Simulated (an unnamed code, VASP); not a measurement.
Cs in VASP and in the unnamed code

```
Cs
1.0
     5.51687    0.00000    0.00000
    -2.75844    4.77775    0.00000
     0.00000    0.00000   18.08058
Cs
4
Direct
  0.00000 0.00000 0.00000
  0.33333 0.66667 0.25000
  0.00000 0.00000 0.50000
  0.66667 0.33333 0.75000
```

Alike in both runs: task single point; functional PBEsol; k mesh 9 × 9 × 4; occupations gaussian, width 0.1 eV; no spin polarisation.

```csv
,VASP,unnamed code
version,VASP 6.6.1,unnamed code
potentials or method,"VASP PAW PBE potentials, release 64 (Cs_sv)","scalar-relativistic, plane waves, PAW"
plane-wave cutoff (eV),520,420
valence electrons in the cell,36,36
```

|  | VASP | unnamed code | unnamed code less VASP |
| --- | --- | --- | --- |
| gap on the k mesh at the Fermi level (eV) | none | none | - |
| pressure (GPa) | -0.2 | -0.2 | +0.01 |

VASP's potentials were made for PBE, not for PBEsol. A gap of «none» marks a metal or a gap that the smearing closes.

Neither program's run includes spin-orbit coupling.

Time and hardware:

|  | VASP | unnamed code |
| --- | --- | --- |
| wall time | not given | 44 s |
| run on | 1 core | 1 thread |
| processor | Intel Xeon 6975P-C (Granite Rapids) | not recorded |
| launch command | `mpirun -np 1 vasp_std > vasp.out` | `dft run input.yaml --threads 1 --pin off --max-ram 1331MiB --backend cpu --events-out ev --progress --plain --runs-dir out` |

Each run was timed once on a shared host, so it is rough. A run may also have computed things that aren't shown. The unnamed code was a development build. These times show the scale of the cost.
